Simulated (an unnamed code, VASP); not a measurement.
## Two plane-wave programs on Zr

File INCAR:

```
PREC = Accurate
ENCUT = 520
EDIFF = 1E-6
ISMEAR = -1
SIGMA = 0.1
LREAL = F
LASPH = T
NELM = 80
ALGO = Normal
ISIF = 2
LWAVE = F
LCHARG = F
GGA = B5
ALDAX = 1.0
AGGAX = 1.0
AGGAC = 1.0
ALDAC = 0.0
NBANDS = 32
```

File KPOINTS:

```
Automatic mesh
0
Gamma
  13 13 4
```

File POSCAR:

```
Zr
1.0
    3.1160464956      0.0000000000      0.0000000000
   -1.5580232478      2.6985754246      0.0000000000
    0.0000000000      0.0000000000     10.1311231099
Zr
4
Direct
    0.0000000000      1.0000000000      0.0000000000
    0.0000000000      1.0000000000      0.5000000000
    0.3333333333      0.6666666667      0.2500000000
    0.6666666667      0.3333333333      0.7500000000
```

Input for the unnamed code:

```yaml
crystal:
  lattice:
    - [3.1160464956, 0.0, 0.0]
    - [-1.5580232478, 2.6985754246, 0.0]
    - [0.0, 0.0, 10.1311231099]
  atoms:
    - { symbol: Zr, position: [0.0, 1.0, 0.0] }
    - { symbol: Zr, position: [0.0, 1.0, 0.5] }
    - { symbol: Zr, position: [0.3333333333, 0.6666666667, 0.25] }
    - { symbol: Zr, position: [0.6666666667, 0.3333333333, 0.75] }
hamiltonian:
  xc: blyp
  pseudopotentials:
    kind: paw
    paw:
      Zr: "pseudopotentials/Zr.paw"
basis:
  ecutwfc: 420
  fft_grid_basis: typed
kpoints:
  mp_grid: { grid: [13, 13, 4], shift: [0, 0, 0] }
magnetization:
  spin_polarized: false
scf:
  occupations: { method: fermi_dirac, width: 0.1 }
  lower_state_search: "off"
output:
  stress: true
```

Alike in both runs: task single point; functional BLYP; k mesh 13 × 13 × 4; occupations fermi-dirac, width 0.1 eV; no spin polarisation.

```csv
,VASP,unnamed code
version,VASP 6.6.1,unnamed code
potentials or method,"VASP PAW PBE potentials, release 64 (Zr_sv)","plane waves (420 eV) with PAW, scalar-relativistic"
plane-wave cutoff (eV),520,420
valence electrons in the cell,48,48
```

VASP gave:

```
pressure (GPa)                                                : 13.8
traceless stress, the component that is largest in VASP (GPa) : 0.75
```

Q: What did the unnamed code give for the same quantities?

A: Pressure (GPa): 13.7; traceless stress, the component that is largest in VASP (GPa): 0.70.

VASP's potentials were made for PBE, not for BLYP.

Cost of the runs:

- unnamed code: 4.1 s of wall time on 2 threads of an Arm Neoverse V1, started by `dft run input.yaml --threads 2 --pin off --max-ram 5120MiB --backend cpu --events-out ev --progress --plain --runs-dir out`.

Each run was timed once on a shared host, so it is rough. A time includes anything else that the run computed. The unnamed code was a development build.
